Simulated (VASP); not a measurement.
SiW (rocksalt type):

```xyz
2
Lattice="0.0000 2.5369 2.5369 2.5369 0.0000 2.5369 2.5369 2.5369 0.0000" Properties=species:S:1:pos:R:3 pbc="T T T"
W     0.0000    0.0000    0.0000
Si    2.5369    2.5369    2.5369
```

* Program: VASP 6.6.1
* Task: relaxation of cell and atoms
* Functional: PBE
* Potentials or basis: VASP PAW PBE potentials, release 64 (W_sv, Si)
* Cutoff: 500 eV
* k mesh: 14 × 14 × 14
* Occupations: fermi-dirac, width 0.1 eV
* Spin: no spin polarisation

At the start: pressure -4.9 GPa; volume 16.33 Å³/atom.

Question: How do energy, volume and symmetry change on relaxing?

Answer: Over 4 steps the energy falls by 7.0 meV/atom and the volume is 15.88 Å³/atom (-2.7 %); space group Fm-3m (No. 225, to 0.1 Å) before and after.

Step by step:
| step | energy change (eV) | largest force (eV/Å) | pressure (GPa) | volume (Å³) |
| --- | --- | --- | --- | --- |
| 1 | 0.0000 | 0.0000 | -4.90 | 32.66 |
| 2 | 0.0261 | 0.0000 | 9.44 | 30.35 |
| 3 | -0.0140 | 0.0000 | -0.06 | 31.78 |
| 4 | -0.0140 | 0.0000 | 0.04 | 31.76 |

Final structure:
```
W Si
1.0
     0.00000    2.51350    2.51350
     2.51350    0.00000    2.51350
     2.51350    2.51350    0.00000
W Si
1 1
Direct
  0.00000 0.00000 0.00000
  0.50000 0.50000 0.50000
```

Time and hardware: the PBE cell relaxation behind this (2 atoms in its input) took 51 s of wall time on one MPI rank of Intel Xeon 8481C. The command was `mpirun -np 1 vasp_std > vasp.out`. The host was shared with other jobs.
